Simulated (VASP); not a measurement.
## TaW2: single point with PBE

Crystal: TaW2.

```
CELL_PARAMETERS angstrom
-1.44699 2.04635 4.34097
1.44699 -2.04635 4.34097
1.44699 2.04635 -4.34097
ATOMIC_POSITIONS crystal
Ta 0.00000 0.00000 0.00000
W 0.66667 0.66667 0.00000
W 0.33333 0.33333 0.00000
```

| Property | Result |
| --- | --- |
| Program | VASP 6.6.1 |
| Task | single point |
| Functional | PBE |
| Potentials or basis | VASP PAW PBE potentials, release 64 (Ta_pv, W_sv) |
| Cutoff | 500 eV |
| k mesh | 8 × 8 × 8 |
| Occupations | gaussian, width 0.1 eV |
| Spin | no spin polarisation |
| Dipole correction | no |
| Further INCAR settings | ALGO = Normal; EDIFF = 1e-06; NBANDS = 26 |

```json
{
 "Pressure": "1.3 GPa",
 "Largest force": "0.351 eV/Å",
 "Band gap on the k mesh": "zero (an odd number of electrons rules out a gap without spin polarisation)"
}
```

Forces on the atoms (eV/Å):
```
Ta   0.000  0.000  0.000
W    0.000  0.000  0.351
W    0.000  0.000 -0.351
```

Stress tensor (GPa, compression positive):
```
 3.83  0.00  0.00
 0.00  0.83  0.00
 0.00  0.00 -0.84
```

Levels at points of the mesh, in eV from the Fermi level:
```tsv
k point	band 16	band 17	band 18	band 19	band 20	band 21	band 22	band 23
(0.00, 0.00, 0.00)	-2.52	-0.97	-0.92	-0.32	-0.25	-0.10	1.65	1.98
(0.50, 0.00, 0.00)	-2.09	-0.78	-0.64	-0.54	-0.09	0.63	0.72	1.30
(0.00, 0.50, 0.00)	-2.76	-2.45	-1.79	-1.40	1.91	2.56	2.97	2.97
(0.50, 0.50, 0.00)	-2.76	-1.40	-1.22	-0.56	-0.44	0.63	1.27	2.01
(0.50, 0.50, 0.50)	-1.93	-1.53	-0.44	0.12	0.69	0.96	1.33	1.58
```

It took 5.3 min on 1 thread of Intel Xeon 8481C, with other jobs on the host, peak memory 0.31 GiB.

Caveat: spin-orbit coupling is left out, which moves the levels of the heavy elements.
